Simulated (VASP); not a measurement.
Here is a VASP 6.6.1 calculation.

Contents of INCAR:

```
PREC = Accurate ; ENCUT = 500
EDIFF = 1E-7 ; ISMEAR = 0
SIGMA = 0.02 ; LREAL = False
LASPH = True ; NELM = 120
ALGO = Normal ; ISIF = 3
LWAVE = False ; LCHARG = False
IBRION = 2 ; NSW = 100
EDIFFG = -0.002 ; GGA_COMPAT = False
NELMIN = 4
```

The input KPOINTS:

```
Automatic mesh
0
Gamma
  10 10 10
```

POSCAR

```
Si
1.0
    0.0000000000      2.7185000000      2.7185000000
    2.7185000000      0.0000000000      2.7185000000
    2.7185000000      2.7185000000      0.0000000000
Si
2
Direct
    0.5000000000      0.5000000000      0.5000000000
    0.7500000000      0.7500000000      0.7500000000
```

Potentials or basis: VASP PAW LDA potentials, release 64 (Si).

Command:

```sh
$ cat potpaw_LDA.64/Si/POTCAR > POTCAR
$ mpirun -np 1 vasp_std > vasp.out
```

(1) Predict the band gap on the k mesh.

(2) Predict the space group after relaxing (to 0.1 Å).

(3) Estimate the relaxed volume.

(4) What does it give for the relaxed cell?

Results:

(1) 0.45 eV (least direct gap 2.53 eV).

(2) Fd-3m (No. 227).

(3) 19.71 Å³/atom.

(4) a = 3.820 Å, b = 3.820 Å, c = 3.820 Å, α = 60.00°, β = 60.00°, γ = 60.00°.

Run time: the LDA cell relaxation behind this (2 atoms in its input) took 17 s (wall time) on one MPI rank of Intel Xeon 8481C. The host was shared with other jobs, which can slow a run.
